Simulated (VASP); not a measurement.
# Br (P6/mmm) in VASP: a series of runs, part 2 of 2

VASP 6.6.1. Earlier steps stand in the parts before.

## (5) Single point, PBE

INCAR

```
PREC = Accurate
ENCUT = 500
EDIFF = 1E-6
ISMEAR = -1
SIGMA = 0.1
LREAL = False
LASPH = True
NELM = 120
ALGO = Normal
ISIF = 2
LWAVE = False
LCHARG = False
GGA = PE
NBANDS = 18
GGA_COMPAT = False
```

KPOINTS

```
regular mesh
0
Gamma
  8 8 11
```

POSCAR

```
Br
1.0
    5.2159040300      0.0000000000      0.0000000000
   -2.6079520150      4.5171053937      0.0000000000
    0.0000000000      0.0000000000      2.4956556024
Br
3
Direct
    0.0000000000      0.0000000000      0.0000000000
    0.3333333333      0.6666666667      0.5000000000
    0.6666666667      0.3333333333      0.5000000000
```

Potentials or basis: VASP PAW PBE potentials, release 64 (Br).

On the command line:

```bash
cat potpaw_PBE.64/Br/POTCAR > POTCAR
mpirun -np 1 vasp_std > vasp.out
```

OUTCAR:

```text
PREC = Accurate
   ENCUT = 500
   EDIFF = 1E-6
   ISMEAR = -1
   LREAL = False
   LASPH = True
   NELM = 120
   ISIF = 2
   GGA = PE

 ion  position               nearest neighbor table
   1  0.000  0.000  0.000-
   2  0.333  0.667  0.500-
   3  0.667  0.333  0.500-

  LATTYP: Found a hexagonal cell.
 ALAT       =     5.2159040300
 C/A-ratio  =     0.4784703837

  Lattice vectors:

 A1 = (   5.2159040300,   0.0000000000,   0.0000000000)
 A2 = (  -2.6079520150,   4.5171053937,   0.0000000000)
 A3 = (   0.0000000000,   0.0000000000,   2.4956556024)

Analysis of symmetry for initial positions (statically):
=====================================================================
 Subroutine PRICEL returns:
 Original cell was already a primitive cell.

 Routine SETGRP: Setting up the symmetry group for a
 hexagonal supercell.

 Subroutine GETGRP returns: Found 24 space group operations
 (whereof 24 operations were pure point group operations)
 out of a pool of 24 trial point group operations.

The static configuration has the point symmetry D_6h.

Analysis of symmetry for dynamics (positions and initial velocities):
=====================================================================
 Subroutine PRICEL returns:
 Original cell was already a primitive cell.

 Routine SETGRP: Setting up the symmetry group for a
 hexagonal supercell.

 Subroutine GETGRP returns: Found 24 space group operations
 (whereof 24 operations were pure point group operations)
 out of a pool of 24 trial point group operations.

The dynamic configuration has the point symmetry D_6h.

 Subroutine INISYM returns: Found 24 space group operations
 (whereof 24 operations are pure point group operations),
 and found     1 'primitive' translations
[... 104 lines left out ...]
   ISYM   =      2    0-nonsym 1-usesym 2-fastsym
   POTIM  = 0.5000    time-step for ionic-motion
   TEBEG  =    0.0;   TEEND  =   0.0 temperature during run
   PSTRESS=    0.0 pullay stress
   NELECT =      21.0000    total number of electrons
   NUPDOWN=      -1.0000    fix difference up-down
   EMIN   =  10.00;   EMAX   =-10.00  energy-range for DOS
   EFERMI =   0.00;   METHOD = LEGACY
   ISMEAR =    -1;   SIGMA  =   0.10  broadening in eV -4-tet -1-fermi 0-gaus
   EFERMI_NEDOS =   21; number of points for ismear=-14 and -15
   IALGO  =     38    algorithm
   IMIX   =      4    mixing-type and parameters
     AMIX     =   0.40;   BMIX     =  1.00
     AMIX_MAG =   1.60;   BMIX_MAG =  1.00
  volume/ion in A,a.u.               =      19.60       132.27
  Fermi-wavevector in a.u.,A,eV,Ry     =   1.161510  2.194936 18.355707  1.349106
  Thomas-Fermi vector in A             =   2.298082
   LORBIT       =      0    0 simple, 1 ext, 2 COOP (PROOUT), +10 PAW based schemes
   GGA     = PE    functional components
   LHFCALC =     F    Hartree Fock is set to
   AEXX    =    0.0000 exact exchange contribution
   IVDW    =     0    specifies the selected vdW correction
   LEPSILON=     F    determine dielectric tensor
   LRPA    =     F    only Hartree local field effects (RPA)
 non-spin polarized calculation
  energy-cutoff  :      500.00
  volume of cell :       58.80
 maximum number of plane-waves:      1525
 NGX is ok and might be reduce to    40

 number of electron      21.0000003 magnetization

 Free energy of the ion-electron system (eV)
  ---------------------------------------------------
  ext. energy  EPLUGINS =         0.00000000
  ---------------------------------------------------
  free energy    TOTEN  =        -2.53803322 eV

  energy without entropy =       -2.44909804  energy(sigma->0) =       -2.49356563

 E-fermi :   5.2386     XC(G=0): -10.6581

 val. band max:        5.2107332754   @ k =   0.3750   0.2500   0.1818
 cond. band min:       5.2542794521   @ k =   0.2500   0.1250   0.1818
 fundamental gap:      0.0435461768
 Fermi energy:         5.2386407310

 k-point     1 :       0.0000    0.0000    0.0000
  band No.  band energies     occupation
      1     -12.8662      2.00000
      2     -10.8348      2.00000
      3     -10.6622      2.00000
      4      -0.4729      2.00000
      5      -0.4729      2.00000
      6      -0.1921      2.00000
[... 481 lines left out ...]
      5       0.3985      2.00000
      6       2.5027      2.00000
[... 10 lines left out ...]
     17      17.3987      0.00000
     18      17.8297      0.00000

 [... further k-points ...]
[... 5 lines left out ...]
  --------------------------------------------------------------------------------------
  -------------------------------------------------------------------------------------
  Total        9.1823762      9.1823762      9.1894309      0.0000000     -0.0000000      0.0000000
  in kB      250.2022415    250.2022415    250.3944695      0.0000000     -0.0000000      0.0000000
  external PRESSURE =     250.2663175 kB  Pullay stress =       0.0000000 kB

 VOLUME and BASIS-vectors are now :
 -----------------------------------------------------------------------------
  energy-cutoff  :      500.00
  volume of cell :       58.80
      direct lattice vectors                 reciprocal lattice vectors
     5.215904030  0.000000000  0.000000000     0.191721319  0.110690355  0.000000000
    -2.607952015  4.517105394  0.000000000     0.000000000  0.221380710  0.000000000
     0.000000000  0.000000000  2.495655602     0.000000000  0.000000000  0.400696314

 POSITION                                       TOTAL-FORCE (eV/Angst)
 -----------------------------------------------------------------------------------
      0.00000      0.00000      0.00000        -0.000000      0.000000      0.000000
     -0.00000      3.01140      1.24783         0.000000     -0.000000      0.000000
      2.60795      1.50570      1.24783        -0.000000      0.000000      0.000000
 -----------------------------------------------------------------------------------
    total drift:                                0.000000     -0.000000      0.000000

  FREE ENERGIE OF THE ION-ELECTRON SYSTEM (eV)
  ---------------------------------------------------
  free  energy   TOTEN  =        -2.5380332186 eV

  energy  without entropy=       -2.4490980391  energy(sigma->0) =       -2.49356563
```

stdout:

```text
POSCAR found type information on POSCAR Br
 POSCAR found :  1 types and       3 ions
 scaLAPACK will be used
 LDA part: xc-table for (Slater+PW92), standard interpolation
 POSCAR, INCAR and KPOINTS ok, starting setup
 FFT: planning ... GRIDC
 FFT: planning ... GRID_SOFT
 FFT: planning ... GRID
 WAVECAR not read
 entering main loop
```

It took 60 s on 1 thread of Intel Xeon 8481C, shared host; peak memory 0.19 GiB.

Results:

- Free energy: -2.5380 eV
- Pressure: 25.0 GPa
- Band gap on the k mesh: zero (an odd number of electrons rules out a gap without spin polarisation)

Levels at points of the mesh, in eV from the Fermi level:
```csv
k point,band 9,band 10,band 11,band 12,band 13,band 14
"(0.00, 0.00, 0.00)",-0.17,3.14,4.35,4.55,7.52,10.65
"(0.50, 0.00, 0.00)",-1.83,3.72,3.87,4.33,6.25,9.41
```

Caveat: the cell stands under pressure; an odd number of electrons without spin polarisation forces a metal; a magnetic or distorted state may lie lower.

## (6) Overview

```csv
task,cell,k mesh,gap on the mesh (eV),pressure (GPa)
relaxation of cell and atoms,"relaxed to 25 GPa from a = 3.112, b = 3.112, c = 2.452 Å, angles 90.0, 90.0, 120.0°, 1 atom, atomic positions A",15 × 15 × 14,none,25.0
single point,"a = 5.216, b = 5.216, c = 2.495 Å, angles 90.0, 90.0, 120.0°, 3 atoms, atomic positions B",8 × 8 × 11,none,25.1
relaxation of cell and atoms,"relaxed to 25 GPa from a = 2.854, b = 2.854, c = 2.683 Å, angles 90.0, 90.0, 120.0°, 1 atom, atomic positions A",15 × 15 × 14,none,25.0
single point,"a = 5.216, b = 5.216, c = 2.496 Å, angles 90.0, 90.0, 120.0°, 3 atoms, atomic positions B",8 × 8 × 11,none,25.0
```

Alike in all rows: level PBE; potentials or basis VASP PAW PBE potentials, release 64 (Br); no spin polarisation; cutoff (eV) 500; smearing fermi-dirac 0.1 eV.

Caveats: an odd number of electrons without spin polarisation forces a metal; a magnetic or distorted state may lie lower; the cell is relaxed towards a set pressure, so the run minimises the enthalpy, not the energy (at least some runs); the cell stands under pressure (at least some runs).

Absolute energies hang on the potentials; compare differences alone.

The gap in the log of VASP goes by the Fermi energy; the results here count the filled bands.